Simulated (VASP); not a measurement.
Set up this calculation in VASP 6.6.1, as the native input.

| Quantity | Value |
| --- | --- |
| Task | single point |
| Functional | PBEsol |
| Potentials or basis | VASP PAW PBE potentials, release 64 (Ti_sv, Co) |
| Cutoff | 520 eV |
| k mesh | 10 × 10 × 10 |
| Occupations | fermi-dirac, width 0.05 eV |
| Spin | no spin polarisation |
| Dipole correction | no |
| Further INCAR settings | ALGO = Normal; EDIFF = 1e-06; NBANDS = 28 |

The structure of TiCo3 lies in POSCAR:

```
TiCo3
1.0
    3.4981019942      0.0000000000      0.0000000000
    0.0000000000      3.4981019942      0.0000000000
    0.0000000000      0.0000000000      3.4981019942
Ti Co
1 3
Direct
    0.0000000000      0.0000000000      0.0000000000
    0.0000000000      0.5000000000      0.5000000000
    0.5000000000      0.0000000000      0.5000000000
    0.5000000000      0.5000000000      0.0000000000
```

These files were run (other wordings do the same):

INCAR

```
SYSTEM = TiCo3
  PREC = Accurate
  ENCUT = 520
  EDIFF = 1E-6
  ISMEAR = -1
  SIGMA = 0.05
  LREAL = .FALSE.
  LASPH = .TRUE.
  NELM = 60
  ALGO = Normal
  ISIF = 2
  LWAVE = .FALSE.
  LCHARG = .FALSE.
  GGA = PS
  NBANDS = 28
```

KPOINTS

```
Automatic mesh
0
G
  10 10 10
  0 0 0
```

Potentials or basis: VASP PAW PBE potentials, release 64 (Ti_sv, Co).

The run is started by

```bash
$ cat potpaw_PBE.64/Ti_sv/POTCAR potpaw_PBE.64/Co/POTCAR > POTCAR
$ mpirun -np 1 vasp_std > vasp.out
```

It gave:

```yaml
Pressure: 5.4 GPa
Band_gap_on_the_k_mesh: zero (an odd number of electrons rules out a gap without spin polarisation)
```

Caveat: the cell stands under pressure; the PAW data sets were made with another functional, which shifts forces and pressure a little; the run has no spin polarisation.

Run time: 110 s on 1 thread of Intel Xeon 8259CL, with other jobs on the host, peak memory 0.2 GiB.
